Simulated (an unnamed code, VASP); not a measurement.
One calculation of Br, two programs

The input POSCAR:

```
Br
1.0
    3.6634720995      0.0000000000      0.0000000000
   -1.8317360498      3.1726599042      0.0000000000
    0.0000000000      0.0000000000      5.9460092332
Br
2
Direct
    0.3333333333      0.6666666667      0.2500000000
    0.6666666667      0.3333333333      0.7500000000
```

File INCAR.step1:

```
SYSTEM = Br
ALGO = Normal ; EDIFF = 1E-4
ENCUT = 600 ; GGA = PE
ISMEAR = 0 ; LASPH = .TRUE.
LCHARG = .FALSE. ; LREAL = .FALSE.
LWAVE = .TRUE. ; NELM = 60
PREC = Accurate ; SIGMA = 0.1
```

Contents of INCAR.step2:

```
SYSTEM = Br
ALGO = Normal ; EDIFF = 1E-7
EDIFFG = -0.04 ; ENCUT = 600
IBRION = 2 ; ISIF = 3
ISMEAR = 0 ; ISTART = 1
LASPH = .TRUE. ; LCHARG = .FALSE.
LMIXTAU = .TRUE. ; LREAL = .FALSE.
LWAVE = .FALSE. ; METAGGA = R2SCAN
NELM = 60 ; NSW = 90
PREC = Accurate ; SIGMA = 0.1
```

File KPOINTS:

```
k-points
0
G
  6 6 4
  0 0 0
```

Input for the unnamed code:

```yaml
crystal:
  lattice:
    - [3.6634720995, 0.0, 0.0]
    - [-1.8317360498, 3.1726599042, 0.0]
    - [0.0, 0.0, 5.9460092332]
  atoms:
    - { symbol: Br, position: [0.3333333333, 0.6666666667, 0.25] }
    - { symbol: Br, position: [0.6666666667, 0.3333333333, 0.75] }
basis:
  ecutwfc: 500
kpoints:
  mp_grid: { grid: [6, 6, 4] }
hamiltonian:
  xc: r2scan
scf:
  occupations: { method: gaussian, width: 0.1 }
  lower_state_search: "off"
output:
  forces: true
  stress: true
  eigenvalues: true
relax:
  adjacent_minimum: "off"
  f_tol: 0.04
  max_steps: 70
  cell: { stress_tol: 0.4 }
```

Alike in both runs: task relaxation of cell and atoms; functional r2SCAN; k mesh 6 × 6 × 4; occupations gaussian, width 0.1 eV; no spin polarisation.

|  | VASP | unnamed code |
| --- | --- | --- |
| version | VASP 6.6.1 | unnamed code |
| potentials or method | VASP PAW PBE potentials, release 64 (Br), cutoff 600 eV | scalar-relativistic, plane waves, PAW |
| valence electrons in the cell | 14 | 14 |

The unnamed code gave:

* gap on the k mesh at the Fermi level, each at its own relaxed structure (eV): none
* relaxed volume (Å³/atom): 28.03
* relaxed length of the cell vector where the two differ most in proportion (Å): 4.269

Task: What did VASP give for the same quantities?

Result: gap on the k mesh at the Fermi level, each at its own relaxed structure (eV): none; relaxed volume (Å³/atom): 27.96; relaxed length of the cell vector where the two differ most in proportion (Å): 4.265.

VASP's potentials were made for PBE, not for r2SCAN. A gap of «none» marks a metal or a gap that the smearing closes.

Noted on VASP's run: the volume moved by over 15 %.
